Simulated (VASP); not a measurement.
# GaAsSe3 (P3m1) in VASP: single point with PBE

Aim: the single point of GaAsSe3 with PBE.

All numbers are computed with VASP 6.6.1; they aren't measurements. Logs are shortened: lines on timing, memory, paths and dates and some standing lists are left out, and cuts for length are marked.

## (1) The cell of the first run

It takes space group P3m1 (No. 156, trigonal). Conventional cell: a = 3.854 Å, b = 3.854 Å, c = 9.306 Å, α = 90.00°, β = 90.00°, γ = 120.00°. Ga (site symmetry 3m) has 6 Se at 2.53 to 2.79 Å within 3.3 Å. Within 3.5 Å of As (site symmetry 3m) lie 6 Se at 2.62 to 2.81 Å. Se (site symmetry 3m) has 3 Ga at 2.79 Å and 3 As at 2.81 Å and 12 Se at 3.66 to 3.85 Å within 3.9 Å. Within 3.3 Å of Se (site symmetry 3m) lie 3 Ga at 2.53 Å. Within 3.5 Å of Se (site symmetry 3m) lie 3 As at 2.62 Å.

The cell was generated, and may not be a known phase.

## (2) Single point, PBE

Contents of INCAR:

```
PREC = Accurate
ENCUT = 500
EDIFF = 1E-6
ISMEAR = 0
SIGMA = 0.1
LREAL = False
LASPH = True
NELM = 120
ALGO = Normal
ISIF = 2
LWAVE = False
LCHARG = True
GGA = PE
LELF = True
LVHAR = True
NBANDS = 26
GGA_COMPAT = False
```

Contents of KPOINTS:

```
regular mesh
0
Gamma
  6 6 2
```

Contents of POSCAR:

```
GaAsSe3
1.0
    3.8542763577      0.0000000000      0.0000000000
   -1.9271381788      3.3379012389      0.0000000000
    0.0000000000      0.0000000000      9.3064046076
Ga As Se
1 1 3
Direct
    0.6666666667      0.3333333333      0.1861293013
    0.3333333333      0.6666666667      0.8205915547
    0.0000000000      0.0000000000      0.0044246342
    0.3333333333      0.6666666667      0.3159992008
    0.6666666667      0.3333333333      0.6728553090
```

Potentials or basis: VASP PAW PBE potentials, release 64 (Ga_d, As, Se).

Started as:

```bash
$ cat potpaw_PBE.64/Ga_d/POTCAR potpaw_PBE.64/As/POTCAR potpaw_PBE.64/Se/POTCAR > POTCAR
$ mpirun -np 1 vasp_std > vasp.out
```

OUTCAR:

```text
PREC = Accurate
   ENCUT = 500
   EDIFF = 1E-6
   ISMEAR = 0
   LREAL = False
   LASPH = True
   NELM = 120
   ISIF = 2
   GGA = PE

 ion  position               nearest neighbor table
   1  0.667  0.333  0.186-   4 2.53   4 2.53   4 2.53   3 2.79   3 2.79   3 2.79
   2  0.333  0.667  0.821-   5 2.62   5 2.62   5 2.62   3 2.81   3 2.81   3 2.81
   3  0.000  0.000  0.004-   1 2.79   1 2.79   1 2.79   2 2.81   2 2.81   2 2.81
   4  0.333  0.667  0.316-   1 2.53   1 2.53   1 2.53
   5  0.667  0.333  0.673-   2 2.62   2 2.62   2 2.62

  LATTYP: Found a hexagonal cell.
 ALAT       =     3.8542763577
 C/A-ratio  =     2.4145659895

  Lattice vectors:

 A1 = (   3.8542763577,   0.0000000000,   0.0000000000)
 A2 = (  -1.9271381788,   3.3379012389,   0.0000000000)
 A3 = (   0.0000000000,   0.0000000000,   9.3064046076)

Analysis of symmetry for initial positions (statically):
=====================================================================
 Subroutine PRICEL returns:
 Original cell was already a primitive cell.

 Routine SETGRP: Setting up the symmetry group for a
 hexagonal supercell.

 Subroutine GETGRP returns: Found  6 space group operations
 (whereof  6 operations were pure point group operations)
 out of a pool of 24 trial point group operations.

The static configuration has the point symmetry C_3v.

Analysis of symmetry for dynamics (positions and initial velocities):
=====================================================================
 Subroutine PRICEL returns:
 Original cell was already a primitive cell.

 Routine SETGRP: Setting up the symmetry group for a
 hexagonal supercell.

 Subroutine GETGRP returns: Found  6 space group operations
 (whereof  6 operations were pure point group operations)
 out of a pool of 24 trial point group operations.

The dynamic configuration has the point symmetry C_3v.

 Subroutine INISYM returns: Found  6 space group operations
 (whereof  6 operations are pure point group operations),
 and found     1 'primitive' translations

----------------------------------------------------------------------------------------

                                     Primitive cell

  volume of cell :     119.7287

  direct lattice vectors                    reciprocal lattice vectors
     3.854276358  0.000000000  0.000000000     0.259452075  0.149794726  0.000000000
    -1.927138179  3.337901239  0.000000000     0.000000000  0.299589451  0.000000000
[... 81 lines left out ...]
   LREAL  =      F    real-space projection
   EDIFFG = 0.1E-04   stopping-criterion for IOM
   NSW    =      0    number of steps for IOM
   IBRION =     -1    ionic relax: 0-MD 1-quasi-New 2-CG
   NFREE  =      0    steps in history (QN), initial steepest desc. (CG)
   ISIF   =      2    stress and relaxation
   ISYM   =      2    0-nonsym 1-usesym 2-fastsym
   POTIM  = 0.5000    time-step for ionic-motion
   TEBEG  =    0.0;   TEEND  =   0.0 temperature during run
   PSTRESS=    0.0 pullay stress
   NELECT =      36.0000    total number of electrons
   NUPDOWN=      -1.0000    fix difference up-down
   EMIN   =  10.00;   EMAX   =-10.00  energy-range for DOS
   EFERMI =   0.00;   METHOD = LEGACY
   ISMEAR =     0;   SIGMA  =   0.10  broadening in eV -4-tet -1-fermi 0-gaus
   EFERMI_NEDOS =   21; number of points for ismear=-14 and -15
   IALGO  =     38    algorithm
   IMIX   =      4    mixing-type and parameters
     AMIX     =   0.40;   BMIX     =  1.00
     AMIX_MAG =   1.60;   BMIX_MAG =  1.00
  volume/ion in A,a.u.               =      23.95       161.59
  Fermi-wavevector in a.u.,A,eV,Ry     =   1.096755  2.072566 16.366057  1.202871
  Thomas-Fermi vector in A             =   2.233103
   LORBIT       =      0    0 simple, 1 ext, 2 COOP (PROOUT), +10 PAW based schemes
   GGA     = PE    functional components
   LHFCALC =     F    Hartree Fock is set to
   AEXX    =    0.0000 exact exchange contribution
   IVDW    =     0    specifies the selected vdW correction
   LEPSILON=     F    determine dielectric tensor
   LRPA    =     F    only Hartree local field effects (RPA)
 non-spin polarized calculation
 Gauss-broadening in eV      SIGMA  =   0.10
  energy-cutoff  :      500.00
  volume of cell :      119.73
 maximum number of plane-waves:      3056
   NGX = 15   NGY = 15   NGZ = 33

 number of electron      35.9999990 magnetization

 Free energy of the ion-electron system (eV)
  ---------------------------------------------------
  ext. energy  EPLUGINS =         0.00000000
  ---------------------------------------------------
  free energy    TOTEN  =       -19.40687193 eV

  energy without entropy =      -19.40602591  energy(sigma->0) =      -19.40644892

 E-fermi :   3.6453     XC(G=0):  -9.4288

 val. band max:        3.5291182481   @ k =   0.3333   0.3333   0.5000
 cond. band min:       3.7747711516   @ k =   0.5000   0.0000   0.5000
 fundamental gap:      0.2456529035
 Fermi energy:         3.6452539956

 k-point     1 :       0.0000    0.0000    0.0000
  band No.  band energies     occupation
      1     -11.4351      2.00000
      2     -11.3685      2.00000
      3     -11.3685      2.00000
      4     -11.3667      2.00000
      5     -11.3104      2.00000
      6     -11.3104      2.00000
[... 395 lines left out ...]
     25      10.5974      0.00000
     26      11.1609      0.00000

------------------------ aborting loop because EDIFF is reached ----------------------------------------

  FORCE on cell =-STRESS in cart. coord.  units (eV):
  Direction    XX          YY          ZZ          XY          YZ          ZX
  --------------------------------------------------------------------------------------
  -------------------------------------------------------------------------------------
  Total       -0.3447163     -0.3447163      1.6045072     -0.0000000      0.0000000      0.0000000
  in kB       -4.6129011     -4.6129011     21.4710846     -0.0000000      0.0000000      0.0000000
  external PRESSURE =       4.0817608 kB  Pullay stress =       0.0000000 kB

 VOLUME and BASIS-vectors are now :
 -----------------------------------------------------------------------------
  energy-cutoff  :      500.00
  volume of cell :      119.73
      direct lattice vectors                 reciprocal lattice vectors
     3.854276358  0.000000000  0.000000000     0.259452075  0.149794726  0.000000000
    -1.927138179  3.337901239  0.000000000     0.000000000  0.299589451  0.000000000
     0.000000000  0.000000000  9.306404608     0.000000000  0.000000000  0.107452882

 POSITION                                       TOTAL-FORCE (eV/Angst)
 -----------------------------------------------------------------------------------
      1.92714      1.11263      1.73219        -0.000000      0.000000     -0.011840
     -0.00000      2.22527      7.63676         0.000000     -0.000000      0.117766
      0.00000      0.00000      0.04118        -0.000000     -0.000000      0.072115
     -0.00000      2.22527      2.94082        -0.000000     -0.000000      0.146063
      1.92714      1.11263      6.26186         0.000000     -0.000000     -0.324105
 -----------------------------------------------------------------------------------
    total drift:                                0.000001     -0.000000     -0.000081

  FREE ENERGIE OF THE ION-ELECTRON SYSTEM (eV)
  ---------------------------------------------------
  free  energy   TOTEN  =       -19.4068719303 eV

  energy  without entropy=      -19.4060259066  energy(sigma->0) =      -19.40644892
```

stdout:

```text
POSCAR found type information on POSCAR GaAsSe
 POSCAR found :  3 types and       5 ions
 scaLAPACK will be used
 LDA part: xc-table for (Slater+PW92), standard interpolation
 POSCAR, INCAR and KPOINTS ok, starting setup
 FFT: planning ... GRIDC
 FFT: planning ... GRID_SOFT
 FFT: planning ... GRID
 WAVECAR not read
 entering main loop
```

Run time: 39 s. Hardware: 1 thread of Intel Xeon (Emerald Rapids), shared host; peak memory 0.24 GiB.

What came out:

- Free energy: -19.4069 eV
- Pressure: 0.4 GPa
- Largest force: 0.324 eV/Å
- Band gap on the k mesh: 0.25 eV (least direct gap 1.02 eV)

Forces on the atoms (eV/Å):
```
Ga   0.000  0.000 -0.012
As   0.000  0.000  0.118
Se   0.000  0.000  0.072
Se   0.000  0.000  0.146
Se   0.000  0.000 -0.324
```

Stress tensor (GPa, compression positive):
```
-0.46  0.00  0.00
 0.00 -0.46  0.00
 0.00  0.00  2.15
```

Caveat: semilocal functionals underestimate gaps, and a narrow one can read as zero; this functional lacks dispersion, which binds layers or chains, so the pressure and a relaxed spacing across them are unreliable. A k mesh can miss the band edges.
